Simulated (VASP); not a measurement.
Write the native input for VASP 6.6.1 that does the following.

| Item | Value |
| --- | --- |
| Task | single point |
| Functional | HSE06 |
| Potentials or basis | VASP PAW PBE potentials, release 64 (K_sv) |
| Cutoff | 520 eV |
| k mesh | 6 × 6 × 6 |
| Occupations | fermi-dirac, width 0.1 eV |
| Spin | no spin polarisation |
| Dipole correction | no |
| Grid for exact exchange (PRECFOCK) | Normal |
| Further INCAR settings | ALGO = Normal; EDIFF = 1e-06; NBANDS = 10 |
| Share of exact exchange | 0.25 |
| Screening parameter | 0.2079 1/Å |

The system is K.

```xyz
1
Lattice="-2.6747 2.6747 2.6747 2.6747 -2.6747 2.6747 2.6747 2.6747 -2.6747" Properties=species:S:1:pos:R:3 pbc="T T T"
K     0.0000    0.0000    0.0000
```

These files were run (other wordings do the same):

POSCAR

```
K
1.0
   -2.6747408261      2.6747408261      2.6747408261
    2.6747408261     -2.6747408261      2.6747408261
    2.6747408261      2.6747408261     -2.6747408261
K
1
Direct
    0.0000000000      0.0000000000      0.0000000000
```

INCAR.step1

```
SYSTEM = K
PREC     = Accurate       ! precision mode
ENCUT    = 520            ! plane-wave cutoff, eV
EDIFF    = 1E-5           ! SCF threshold, eV
ISMEAR   = -1             ! smearing method
SIGMA    = 0.1            ! smearing width, eV
LREAL    = .FALSE.        ! projectors in reciprocal space
LASPH    = .TRUE.         ! aspherical terms in the spheres
NELM     = 80             ! most SCF steps
ALGO     = Normal         ! electronic algorithm
ISIF     = 2              ! what is computed and relaxed
LWAVE    = .TRUE.         ! write WAVECAR
LCHARG   = .FALSE.        ! write CHGCAR
NBANDS   = 10             ! bands
GGA      = PE             ! functional
```

INCAR.step2

```
SYSTEM = K
PREC     = Accurate       ! precision mode
ENCUT    = 520            ! plane-wave cutoff, eV
EDIFF    = 1E-6           ! SCF threshold, eV
ISMEAR   = -1             ! smearing method
SIGMA    = 0.1            ! smearing width, eV
LREAL    = .FALSE.        ! projectors in reciprocal space
LASPH    = .TRUE.         ! aspherical terms in the spheres
NELM     = 80             ! most SCF steps
ALGO     = Normal         ! electronic algorithm
ISIF     = 2              ! what is computed and relaxed
LWAVE    = .FALSE.        ! write WAVECAR
LCHARG   = .FALSE.        ! write CHGCAR
GGA      = PE             ! functional
LHFCALC  = .TRUE.         ! exact exchange
HFSCREEN = 0.2079         ! screening, 1/A
PRECFOCK = Normal       
NBANDS   = 10             ! bands
ISTART   = 1
```

KPOINTS

```
Automatic mesh
0
G
  6 6 6
  0 0 0
```

Potentials or basis: VASP PAW PBE potentials, release 64 (K_sv).

The run is started by

```console
$ cat potpaw_PBE.64/K_sv/POTCAR > POTCAR
$ cp INCAR.step1 INCAR
$ mpirun -np 1 vasp_std > vasp.out
$ cp INCAR.step2 INCAR
$ mpirun -np 1 vasp_std > vasp.out
```

Results of the run:

| Quantity | Value |
| --- | --- |
| Pressure | 0.0 GPa |
| Band gap on the k mesh | zero (an odd number of electrons rules out a gap without spin polarisation) |

Caveat: the PAW data sets were made with another functional, which shifts forces and pressure a little.

Wall time 16 min on 1 thread of AMD EPYC 7R13 Processor (Zen 3) (shared host), peak memory 0.3 GiB.
